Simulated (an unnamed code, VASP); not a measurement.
This is a calculation of AlAs for the unnamed code.

File input.yaml:

```yaml
crystal:
  lattice:
    - [0.0, 2.8859121326, 2.8859121326]
    - [2.8859121326, 0.0, 2.8859121326]
    - [2.8859121326, 2.8859121326, 0.0]
  atoms:
    - { symbol: As, position: [0.75, 0.75, 0.75] }
    - { symbol: Al, position: [0.0, 0.0, 0.0] }
hamiltonian:
  xc: revpbe
  pseudopotentials: { kind: paw }
  dispersion: d3bj
kpoints:
  mp_grid: { grid: [8, 8, 8] }
scf:
  occupations: { method: fermi_dirac, width: 0.05 }
output:
  forces: true
  stress: true
  eigenvalues: true
```

Potentials or basis: unnamed-code PAW.

Launch:

```console
$ dft run input.yaml --threads 2 --pin off --max-ram 5120MiB --backend cpu --events-out ev --progress --plain --runs-dir out
```

**Question.** Set up the same calculation for VASP 6.6.1. Potentials there: VASP PAW PBE potentials, release 64 (As, Al).

**Answer.** As run (the cutoff follows the program's own potentials):

The input INCAR:

```
PREC = Accurate ; ENCUT = 500
EDIFF = 1E-6 ; ISMEAR = -1
SIGMA = 0.05 ; LREAL = False
LASPH = True ; NELM = 120
ALGO = Normal ; ISIF = 2
LWAVE = False ; LCHARG = False
GGA = RE ; IVDW = 12
NBANDS = 11 ; GGA_COMPAT = False
```

The input KPOINTS:

```
regular mesh
0
Gamma
  8 8 8
```

POSCAR

```
AlAs
1.0
    0.0000000000      2.8859121326      2.8859121326
    2.8859121326      0.0000000000      2.8859121326
    2.8859121326      2.8859121326      0.0000000000
As Al
1 1
Direct
    0.7500000000      0.7500000000      0.7500000000
    0.0000000000      0.0000000000      0.0000000000
```

Potentials or basis: VASP PAW PBE potentials, release 64 (As, Al).

The run is started by

```bash
$ cat potpaw_PBE.64/As/POTCAR potpaw_PBE.64/Al/POTCAR > POTCAR
$ mpirun -np 1 vasp_std > vasp.out
```

Both were run:

|  | VASP | unnamed code | unnamed code less VASP |
| --- | --- | --- | --- |
| gap on the k mesh at the Fermi level (eV) | 1.59 | 1.60 | +0.007 |
| least direct gap on the mesh (eV) | 1.71 | 1.70 | -0.005 |
| pressure (GPa) | -4.6 | -4.7 | -0.07 |

VASP's potentials were made for PBE, not for revPBE. VASP's potentials hold 8 valence electrons a cell and the unnamed code's 18, so a difference there can come from the potentials and not from the codes.

Run times:

- unnamed code: 3 s of wall time on 2 threads of an Intel Xeon at 2.5 GHz (Skylake/Cascade Lake), started by `dft run input.yaml --threads 2 --pin off --max-ram 5120MiB --backend cpu --events-out ev --progress --plain --runs-dir out`.

Each run was timed once on a shared host, so it is rough. A time includes anything else that the run computed. The unnamed code was a development build. These times show the scale of the cost.
